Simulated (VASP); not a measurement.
# SnTe (Fm-3m) in VASP: vibrations by perturbation theory with PBE

Aim: the vibrations by perturbation theory of SnTe with PBE.

All numbers are computed with VASP 6.6.1; they aren't measurements. Logs are shortened: lines on timing, memory, paths and dates and some standing lists are left out, and cuts for length are marked.

## 1. The cell of the first run

Symmetry: Fm-3m, No. 225, cubic system. Conventional cell: a = 6.410 Å, b = 6.410 Å, c = 6.410 Å, α = 90.00°, β = 90.00°, γ = 90.00°. Within 4.2 Å of Sn (site symmetry m-3m) lie 6 Te at 3.21 Å. Te (site symmetry m-3m) has 6 Sn at 3.21 Å within 4.2 Å.

## 2. Vibrations by perturbation theory, PBE

INCAR

```
ALGO = Normal ; EDIFF = 1E-8
ENCUT = 500 ; GGA = PE
GGA_COMPAT = F ; IBRION = 8
ISIF = 2 ; ISMEAR = 0
LASPH = T ; LCHARG = F
LREAL = F ; LWAVE = F
NELM = 120 ; NSW = 1
PREC = Accurate ; SIGMA = 0.01
```

KPOINTS

```
k-points
0
Gamma
  10 10 10
```

POSCAR

```
SnTe
1.0
    0.0000000000      3.2051637798      3.2051637798
    3.2051637798      0.0000000000      3.2051637798
    3.2051637798      3.2051637798      0.0000000000
Sn Te
1 1
Direct
    0.0000000000      0.0000000000      0.0000000000
    0.5000000000      0.5000000000      0.5000000000
```

Potentials or basis: VASP PAW PBE potentials, release 64 (Sn_d, Te).

Run with:

```sh
$ cat potpaw_PBE.64/Sn_d/POTCAR potpaw_PBE.64/Te/POTCAR > POTCAR
$ mpirun -np 1 vasp_std > vasp.out
```

OUTCAR:

```text
EDIFF = 1E-8
   ENCUT = 500
   GGA = PE
   IBRION = 8
   ISIF = 2
   ISMEAR = 0
   LASPH = T
   LREAL = F
   NELM = 120
   NSW = 1
   PREC = Accurate

 ion  position               nearest neighbor table
   1  0.000  0.000  0.000-   2 3.21   2 3.21   2 3.21   2 3.21   2 3.21   2 3.21
   2  0.500  0.500  0.500-   1 3.21   1 3.21   1 3.21   1 3.21   1 3.21   1 3.21

  LATTYP: Found a face centered cubic cell.
 ALAT       =     6.4103275596

  Lattice vectors:

 A1 = (   0.0000000000,   3.2051637798,   3.2051637798)
 A2 = (   3.2051637798,   0.0000000000,   3.2051637798)
 A3 = (   3.2051637798,   3.2051637798,   0.0000000000)

Analysis of symmetry for initial positions (statically):
=====================================================================
 Subroutine PRICEL returns:
 Original cell was already a primitive cell.

 Routine SETGRP: Setting up the symmetry group for a
 face centered cubic supercell.

 Subroutine GETGRP returns: Found 48 space group operations
 (whereof 48 operations were pure point group operations)
 out of a pool of 48 trial point group operations.

The static configuration has the point symmetry O_h .

Analysis of symmetry for dynamics (positions and initial velocities):
=====================================================================
 Subroutine PRICEL returns:
 Original cell was already a primitive cell.

 Routine SETGRP: Setting up the symmetry group for a
 face centered cubic supercell.

 Subroutine GETGRP returns: Found 48 space group operations
 (whereof 48 operations were pure point group operations)
 out of a pool of 48 trial point group operations.

The dynamic configuration has the point symmetry O_h .

 Subroutine INISYM returns: Found 48 space group operations
 (whereof 48 operations are pure point group operations),
 and found     1 'primitive' translations

----------------------------------------------------------------------------------------

                                     Primitive cell

  volume of cell :      65.8538

  direct lattice vectors                    reciprocal lattice vectors
     0.000000000  3.205163780  3.205163780    -0.155998269  0.155998269  0.155998269
     3.205163780  0.000000000  3.205163780     0.155998269 -0.155998269  0.155998269
     3.205163780  3.205163780  0.000000000     0.155998269  0.155998269 -0.155998269

  length of vectors
     4.532786087  4.532786087  4.532786087     0.270196927  0.270196927  0.270196927

  position of ions in fractional coordinates (direct lattice)
     0.000000000  0.000000000  0.000000000
     0.500000000  0.500000000  0.500000000

  ion indices of the primitive-cell ions
   primitive index   ion index
                 1           1
                 2           2

----------------------------------------------------------------------------------------

 KPOINTS: k-points

Automatic generation of k-mesh.
 Grid dimensions read from file:
 generate k-points for:   10   10   10

 Generating k-lattice:

  Cartesian coordinates                     Fractional coordinates (reciprocal lattice)
    -0.015599827  0.015599827  0.015599827     0.100000000  0.000000000  0.000000000
     0.015599827 -0.015599827  0.015599827     0.000000000  0.100000000  0.000000000
     0.015599827  0.015599827 -0.015599827     0.000000000  0.000000000  0.100000000

  Length of vectors
[... 86 lines left out ...]
 non-spin polarized calculation
 Gauss-broadening in eV      SIGMA  =   0.01
  energy-cutoff  :      500.00
  volume of cell :       65.85
 maximum number of plane-waves:      1695
 NGX is ok and might be reduce to    36

--------------------------------------- Ionic step        1  -------------------------------------------

 number of electron      20.0000005 magnetization

 Free energy of the ion-electron system (eV)
  ---------------------------------------------------
  ext. energy  EPLUGINS =         0.00000000
  ---------------------------------------------------
  free energy    TOTEN  =        -7.56495568 eV

  energy without entropy =       -7.56495562  energy(sigma->0) =       -7.56495565

 E-fermi :   6.3497     XC(G=0):  -9.2648

 val. band max:        6.3237439872   @ k =   0.5000   0.0000   0.0000
 cond. band min:       6.3756406436   @ k =   0.5000   0.0000   0.0000
 fundamental gap:      0.0518966564
 Fermi energy:         6.3496923127

 k-point     1 :       0.0000    0.0000    0.0000
  band No.  band energies     occupation
      1     -15.5572      2.00000
      2     -15.5572      2.00000
      3     -15.5542      2.00000
      4     -15.5542      2.00000
      5     -15.5542      2.00000
      6      -6.1024      2.00000
      7       1.4580      2.00000
      8       4.3252      2.00000
      9       4.3252      2.00000
     10       4.3252      2.00000
     11       9.5700      0.00000
     12       9.5700      0.00000
     13       9.5700      0.00000
     14      11.1736      0.00000
[... 377 lines left out ...]
      1     -15.5667      2.00000
      2     -15.5560      2.00000
      3     -15.5548      2.00000
      4     -15.5477      2.00000
      5     -15.5474      2.00000
      6      -5.0289      2.00000
      7      -0.4583      2.00000
      8       2.6029      2.00000
      9       3.1567      2.00000
     10       3.3227      2.00000
     11       9.2049      0.00000
     12      10.0011      0.00000
     13      10.1357      0.00000
     14      10.4322      0.00000

 [... further k-points ...]

------------------------ aborting loop because EDIFF is reached ----------------------------------------

  FORCE on cell =-STRESS in cart. coord.  units (eV):
  Direction    XX          YY          ZZ          XY          YZ          ZX
  --------------------------------------------------------------------------------------
  -------------------------------------------------------------------------------------
  Total       -0.0042095     -0.0042095     -0.0042095      0.0000000     -0.0000000     -0.0000000
  in kB       -0.1024145     -0.1024145     -0.1024145      0.0000000     -0.0000000     -0.0000000
  external PRESSURE =      -0.1024145 kB  Pullay stress =       0.0000000 kB

 VOLUME and BASIS-vectors are now :
 -----------------------------------------------------------------------------
  energy-cutoff  :      500.00
  volume of cell :       65.85
      direct lattice vectors                 reciprocal lattice vectors
     0.000000000  3.205163780  3.205163780    -0.155998269  0.155998269  0.155998269
     3.205163780  0.000000000  3.205163780     0.155998269 -0.155998269  0.155998269
     3.205163780  3.205163780  0.000000000     0.155998269  0.155998269 -0.155998269

 POSITION                                       TOTAL-FORCE (eV/Angst)
 -----------------------------------------------------------------------------------
      0.00000      0.00000      0.00000         0.000000      0.000000      0.000000
      3.20516      3.20516      3.20516        -0.000000     -0.000000     -0.000000
 -----------------------------------------------------------------------------------
    total drift:                               -0.000000      0.000000      0.000000

  FREE ENERGIE OF THE ION-ELECTRON SYSTEM (eV)
  ---------------------------------------------------
  free  energy   TOTEN  =        -7.5649556772 eV

  energy  without entropy=       -7.5649556235  energy(sigma->0) =       -7.56495565

[... ionic steps 2 to 3 ...]

--------------------------------------- Ionic step        4  -------------------------------------------

------------------------ aborting loop because EDIFF is reached ----------------------------------------

[... ionic steps 5 to 6 ...]

--------------------------------------- Ionic step        7  -------------------------------------------

 Free energy of the ion-electron system (eV)
  ---------------------------------------------------
  ---------------------------------------------------
  free energy    TOTEN  =        -0.04859430 eV

  energy without entropy =       -0.04859430

------------------------ aborting loop because EDIFF is reached ----------------------------------------

 INTERNAL STRAIN TENSOR  FOR ION    2  DIRECTION 1   (eV/Angst):
 -----------------------------------------------------------------------------
    -0.00158 -0.00000  0.00000
     0.00000  0.00710 -0.00000
     0.00000 -0.00000  0.00710

 INTERNAL STRAIN TENSOR FOR ION    2 for displacements in x,y,z  (eV/Angst):
          X           Y           Z          XY          YZ          ZX
  --------------------------------------------------------------------------------
  x     0.00000     0.00000     0.00000     0.00000     0.00000     0.00000
  y     0.00000     0.00000     0.00000     0.00000     0.00000     0.00000
  z     0.00000     0.00000     0.00000     0.00000     0.00000     0.00000

 SECOND DERIVATIVES (NOT SYMMETRIZED)
 ------------------------------------
               1X          1Y          1Z          2X          2Y          2Z
  1X     0.532887    0.000000    0.000000   -0.532887    0.000000    0.000000
  1Y     0.000000    0.532887    0.000000    0.000000   -0.532887    0.000000
  1Z     0.000000    0.000000    0.532887    0.000000    0.000000   -0.532887
  2X    -0.549705    0.000000    0.000000    0.549705    0.000000    0.000000
  2Y     0.000000   -0.549705    0.000000    0.000000    0.549705    0.000000
  2Z     0.000000    0.000000   -0.549705    0.000000    0.000000    0.549705

 Eigenvectors and eigenvalues of the dynamical matrix
 ----------------------------------------------------

   1 f  =    0.011388 THz     0.071555 2PiTHz    0.379872 cm-1     0.047098 meV
             X         Y         Z           dx          dy          dz
      0.000000  0.000000  0.000000     0.000000   -0.699798    0.000000
      3.205164  3.205164  3.205164     0.000000   -0.714341    0.000000
[... 21 lines left out ...]
   6 f/i=    1.466329 THz     9.213217 2PiTHz   48.911472 cm-1     6.064247 meV
             X         Y         Z           dx          dy          dz
      0.000000  0.000000  0.000000    -0.714341    0.000000    0.000000
      3.205164  3.205164  3.205164     0.699798    0.000000    0.000000

--------------------------------------------------------------------------------------------------------

 ELASTIC MODULI CONTR FROM IONIC RELAXATION (kBar)
 Direction    XX          YY          ZZ          XY          YZ          ZX
 --------------------------------------------------------------------------------
 XX           0.0000      0.0000      0.0000      0.0000      0.0000      0.0000
 YY           0.0000      0.0000      0.0000      0.0000      0.0000      0.0000
 ZZ           0.0000      0.0000      0.0000      0.0000      0.0000      0.0000
 XY           0.0000      0.0000      0.0000      0.0000      0.0000      0.0000
 YZ           0.0000      0.0000      0.0000      0.0000      0.0000      0.0000
 ZX           0.0000      0.0000      0.0000      0.0000      0.0000      0.0000
 --------------------------------------------------------------------------------
```

Wall time 5.7 min (1 thread of Intel Xeon 8481C, shared host); peak memory 0.41 GiB.

What came out:

```yaml
Highest_phonon_frequency_at_Γ_LO-TO_splitting_left_out: 0 cm⁻¹
Most_unstable_mode: 49i cm⁻¹
```

Phonon frequencies in cm⁻¹ (negative: imaginary):
| q point | frequencies |
| --- | --- |
| (0.000, 0.000, 0.000) | -49 -49 -49 0 0 0 |

Caveat: some modes are imaginary; spin-orbit coupling is left out, which moves the levels of the heavy elements.
